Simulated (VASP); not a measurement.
# Sc2Al (P-62m) in VASP: single point with PBE

Aim: the single point of Sc2Al with PBE.

All numbers are computed with VASP 6.6.1; they aren't measurements. Logs are shortened: lines on timing, memory, paths and dates and some standing lists are left out, and cuts for length are marked.

### 1 The cell of the first run

The structure is hexagonal, space group P-62m (No. 189). Conventional cell: a = 5.084 Å, b = 5.084 Å, c = 4.693 Å, α = 90.00°, β = 90.00°, γ = 120.00°. Within 3.8 Å of Sc (site symmetry -62m) lie 6 Sc at 2.89 Å and 6 Al at 2.94 Å. Within 3.8 Å of Sc (site symmetry m2m) lie 8 Sc at 2.89 to 2.94 Å and 4 Al at 2.89 Å. Within 3.8 Å of Al (site symmetry -6) lie 9 Sc at 2.89 to 2.94 Å and 3 Al at 2.94 Å.

### 2 Single point, PBE

INCAR

```
SYSTEM = Sc2Al
PREC = Accurate ; ENCUT = 520
EDIFF = 1E-6 ; ISMEAR = 0
SIGMA = 0.1 ; LREAL = .False.
LASPH = .True. ; NELM = 60
ALGO = Normal ; ISIF = 2
LWAVE = .False. ; LCHARG = .False.
GGA = PE ; NBANDS = 34
```

KPOINTS

```
regular mesh
0
Gamma
  6 6 4
  0 0 0
```

POSCAR

```
Sc2Al
1.0
    5.0839625600      0.0000000000      0.0000000000
   -2.5419812800      4.4028407300      0.0000000000
    0.0000000000      0.0000000000      4.6933846900
Sc Al
4 2
Direct
    0.0000000000      0.0000000000      0.0000000000
    0.3333333300      0.0000000000      0.5000000000
    0.0000000000      0.3333333300      0.5000000000
    0.6666666700      0.6666666700      0.5000000000
    0.6666666700      0.3333333300      0.0000000000
    0.3333333300      0.6666666700      0.0000000000
```

Potentials or basis: VASP PAW PBE potentials, release 64 (Sc_sv, Al).

Command:

```bash
> cat potpaw_PBE.64/Sc_sv/POTCAR potpaw_PBE.64/Al/POTCAR > POTCAR
> mpirun -np 1 vasp_std > vasp.out
```

OUTCAR:

```text
SYSTEM = Sc2Al
   PREC = Accurate
   ENCUT = 520
   EDIFF = 1E-6
   ISMEAR = 0
   LREAL = .False.
   LASPH = .True.
   NELM = 60
   ISIF = 2
   GGA = PE

 ion  position               nearest neighbor table
   1  0.000  0.000  0.000-   2 2.89   2 2.89   4 2.89   3 2.89   3 2.89   4 2.89   6 2.94   5 2.94
                             5 2.94   6 2.94   5 2.94   6 2.94
   2  0.333  0.000  0.500-   1 2.89   1 2.89   6 2.89   6 2.89   5 2.89   5 2.89   3 2.94   4 2.94
                             3 2.94   4 2.94   3 2.94   4 2.94
   3  0.000  0.333  0.500-   5 2.89   5 2.89   1 2.89   1 2.89   6 2.89   6 2.89   2 2.94   4 2.94
                             4 2.94   4 2.94   2 2.94   2 2.94
   4  0.667  0.667  0.500-   1 2.89   1 2.89   6 2.89   6 2.89   5 2.89   5 2.89   2 2.94   3 2.94
                             3 2.94   3 2.94   2 2.94   2 2.94
   5  0.667  0.333  0.000-   3 2.89   3 2.89   2 2.89   2 2.89   4 2.89   4 2.89   1 2.94   6 2.94
                             6 2.94   1 2.94   1 2.94   6 2.94
   6  0.333  0.667  0.000-   2 2.89   2 2.89   3 2.89   3 2.89   4 2.89   4 2.89   1 2.94   5 2.94
                             5 2.94   1 2.94   1 2.94   5 2.94

  LATTYP: Found a hexagonal cell.
 ALAT       =     5.0839625600
 C/A-ratio  =     0.9231745188

  Lattice vectors:

 A1 = (   5.0839625600,   0.0000000000,   0.0000000000)
 A2 = (  -2.5419812800,   4.4028407300,   0.0000000000)
 A3 = (   0.0000000000,   0.0000000000,   4.6933846900)

Analysis of symmetry for initial positions (statically):
=====================================================================
 Subroutine PRICEL returns:
 Original cell was already a primitive cell.

 Routine SETGRP: Setting up the symmetry group for a
 hexagonal supercell.

 Subroutine GETGRP returns: Found 12 space group operations
 (whereof 12 operations were pure point group operations)
 out of a pool of 24 trial point group operations.

The static configuration has the point symmetry D_3h.

Analysis of symmetry for dynamics (positions and initial velocities):
=====================================================================
 Subroutine PRICEL returns:
 Original cell was already a primitive cell.

 Routine SETGRP: Setting up the symmetry group for a
 hexagonal supercell.

 Subroutine GETGRP returns: Found 12 space group operations
 (whereof 12 operations were pure point group operations)
 out of a pool of 24 trial point group operations.

The dynamic configuration has the point symmetry D_3h.

[... 104 lines left out ...]
   EDIFFG = 0.1E-04   stopping-criterion for IOM
   NSW    =      0    number of steps for IOM
   IBRION =     -1    ionic relax: 0-MD 1-quasi-New 2-CG
   NFREE  =      0    steps in history (QN), initial steepest desc. (CG)
   ISIF   =      2    stress and relaxation
   ISYM   =      2    0-nonsym 1-usesym 2-fastsym
   POTIM  = 0.5000    time-step for ionic-motion
   TEBEG  =    0.0;   TEEND  =   0.0 temperature during run
   PSTRESS=    0.0 pullay stress
   NELECT =      50.0000    total number of electrons
   NUPDOWN=      -1.0000    fix difference up-down
   EMIN   =  10.00;   EMAX   =-10.00  energy-range for DOS
   EFERMI =   0.00;   METHOD = LEGACY
   ISMEAR =     0;   SIGMA  =   0.10  broadening in eV -4-tet -1-fermi 0-gaus
   EFERMI_NEDOS =   21; number of points for ismear=-14 and -15
   IALGO  =     38    algorithm
   IMIX   =      4    mixing-type and parameters
     AMIX     =   0.40;   BMIX     =  1.00
     AMIX_MAG =   1.60;   BMIX_MAG =  1.00
  volume/ion in A,a.u.               =      17.51       118.16
  Fermi-wavevector in a.u.,A,eV,Ry     =   1.278177  2.415404 22.228335  1.633737
  Thomas-Fermi vector in A             =   2.410735
   LORBIT       =      0    0 simple, 1 ext, 2 COOP (PROOUT), +10 PAW based schemes
   GGA     = PE    functional components
   LHFCALC =     F    Hartree Fock is set to
   AEXX    =    0.0000 exact exchange contribution
   IVDW    =     0    specifies the selected vdW correction
   LEPSILON=     F    determine dielectric tensor
   LRPA    =     F    only Hartree local field effects (RPA)
 non-spin polarized calculation
 Gauss-broadening in eV      SIGMA  =   0.10
  energy-cutoff  :      520.00
  volume of cell :      105.06
 maximum number of plane-waves:      2850
 NGX is ok and might be reduce to    40
   NGX = 19   NGY = 19   NGZ = 17

 number of electron      49.9999990 magnetization

 Free energy of the ion-electron system (eV)
  ---------------------------------------------------
  ext. energy  EPLUGINS =         0.00000000
  ---------------------------------------------------
  free energy    TOTEN  =       -31.94455375 eV

  energy without entropy =      -31.90637222  energy(sigma->0) =      -31.92546298

 E-fermi :   6.2887     XC(G=0): -10.8917

 val. band max:        6.2829309855   @ k =   0.1667   0.1667   0.5000
 cond. band min:       6.2930908044   @ k =   0.1667   0.1667   0.2500
 fundamental gap:      0.0101598189
 Fermi energy:         6.2887215988

 k-point     1 :       0.0000    0.0000    0.0000
  band No.  band energies     occupation
      1     -42.4940      2.00000
      2     -42.3251      2.00000
      3     -42.2052      2.00000
      4     -42.2052      2.00000
      5     -21.5341      2.00000
      6     -21.2832      2.00000
[... 766 lines left out ...]
     33       8.8645      0.00000
     34       9.2939      0.00000

------------------------ aborting loop because EDIFF is reached ----------------------------------------

  FORCE on cell =-STRESS in cart. coord.  units (eV):
  Direction    XX          YY          ZZ          XY          YZ          ZX
  --------------------------------------------------------------------------------------
  -------------------------------------------------------------------------------------
  Total       13.1761041     13.1761041     11.2419912      0.0000000      0.0000000      0.0000000
  in kB      200.9445019    200.9445021    171.4479720      0.0000000      0.0000000      0.0000000
  external PRESSURE =     191.1123253 kB  Pullay stress =       0.0000000 kB

 VOLUME and BASIS-vectors are now :
 -----------------------------------------------------------------------------
  energy-cutoff  :      520.00
  volume of cell :      105.06
      direct lattice vectors                 reciprocal lattice vectors
     5.083962560  0.000000000  0.000000000     0.196696964  0.113563045  0.000000000
    -2.541981280  4.402840730  0.000000000     0.000000000  0.227126090  0.000000000
     0.000000000  0.000000000  4.693384690     0.000000000  0.000000000  0.213065850

 POSITION                                       TOTAL-FORCE (eV/Angst)
 -----------------------------------------------------------------------------------
      0.00000      0.00000      0.00000        -0.000000      0.000000      0.000000
      1.69465      0.00000      2.34669         1.109512      0.000000      0.000000
     -0.84733      1.46761      2.34669        -0.554756      0.960866      0.000000
      1.69465      2.93523      2.34669        -0.554756     -0.960866     -0.000000
      2.54198      1.46761      0.00000        -0.000000      0.000000      0.000000
     -0.00000      2.93523      0.00000         0.000000      0.000000      0.000000
 -----------------------------------------------------------------------------------
    total drift:                               -0.000000     -0.000000     -0.000000

  FREE ENERGIE OF THE ION-ELECTRON SYSTEM (eV)
  ---------------------------------------------------
  free  energy   TOTEN  =       -31.9445537487 eV

  energy  without entropy=      -31.9063722189  energy(sigma->0) =      -31.92546298
```

OSZICAR:

```text
N       E                     dE             d eps       ncg     rms          rms(c)
DAV:   1     0.853138463679E+03    0.85314E+03   -0.21465E+04  1444   0.154E+03
DAV:   2     0.384360184843E+02   -0.81470E+03   -0.80148E+03  2020   0.674E+02
DAV:   3    -0.312615031617E+02   -0.69698E+02   -0.66899E+02  2338   0.250E+02
DAV:   4    -0.345096387755E+02   -0.32481E+01   -0.31071E+01  2352   0.511E+01
DAV:   5    -0.346070823440E+02   -0.97444E-01   -0.94997E-01  2360   0.101E+01    0.157E+01
DAV:   6    -0.321747713240E+02    0.24323E+01   -0.99005E+00  2024   0.248E+01    0.560E+00
DAV:   7    -0.319882721212E+02    0.18650E+00   -0.54006E-01  2328   0.622E+00    0.242E+00
DAV:   8    -0.319556485860E+02    0.32624E-01   -0.13433E-01  2112   0.415E+00    0.849E-01
DAV:   9    -0.319470668100E+02    0.85818E-02   -0.48885E-02  2272   0.258E+00    0.455E-01
DAV:  10    -0.319445282667E+02    0.25385E-02   -0.80276E-03  2464   0.980E-01    0.139E-01
DAV:  11    -0.319445579299E+02   -0.29663E-04   -0.59918E-04  2184   0.299E-01    0.511E-02
DAV:  12    -0.319445545190E+02    0.34109E-05   -0.44536E-05  2360   0.723E-02    0.197E-02
DAV:  13    -0.319445537487E+02    0.77030E-06   -0.36864E-06  1568   0.252E-02
   1 F= -.31944554E+02 E0= -.31925463E+02  d E =-.381815E-01
```

Run time: 2.7 min. Hardware: 1 thread of Intel Xeon 8259CL, shared host; peak memory 0.25 GiB.

What came out:

| Item | Value |
| --- | --- |
| Free energy | -31.9446 eV |
| Pressure | 19.1 GPa |
| Largest force | 1.110 eV/Å |
| Band gap on the k mesh | zero (bands 25 and 26 overlap by 0.65 eV) |

Forces on the atoms (eV/Å):
```
Sc   0.000  0.000  0.000
Sc   1.110  0.000  0.000
Sc  -0.555  0.961  0.000
Sc  -0.555 -0.961  0.000
Al   0.000  0.000  0.000
Al   0.000  0.000  0.000
```

Levels at points of the mesh, in eV from the Fermi level:
| k point | band 21 | band 22 | band 23 | band 24 | band 25 | band 26 | band 27 | band 28 | band 29 | band 30 |
| --- | --- | --- | --- | --- | --- | --- | --- | --- | --- | --- |
| (0.00, 0.00, 0.00) | -1.85 | -1.19 | -0.33 | -0.33 | -0.32 | -0.32 | -0.27 | -0.26 | 1.30 | 2.22 |
| (0.50, 0.00, 0.00) | -1.64 | -1.52 | -1.07 | -0.52 | -0.29 | 0.14 | 0.38 | 0.73 | 1.40 | 1.51 |
| (0.00, 0.00, 0.50) | -2.17 | -0.40 | -0.31 | -0.13 | -0.13 | -0.01 | 0.43 | 0.43 | 0.90 | 1.19 |
| (0.50, 0.00, 0.50) | -2.24 | -1.46 | -1.16 | 0.30 | 0.33 | 0.37 | 0.40 | 0.70 | 1.13 | 1.23 |

Caveat: the cell stands under pressure; forces of over 1 eV/Å act on the atoms, so gaps and moduli don't describe the material at rest.
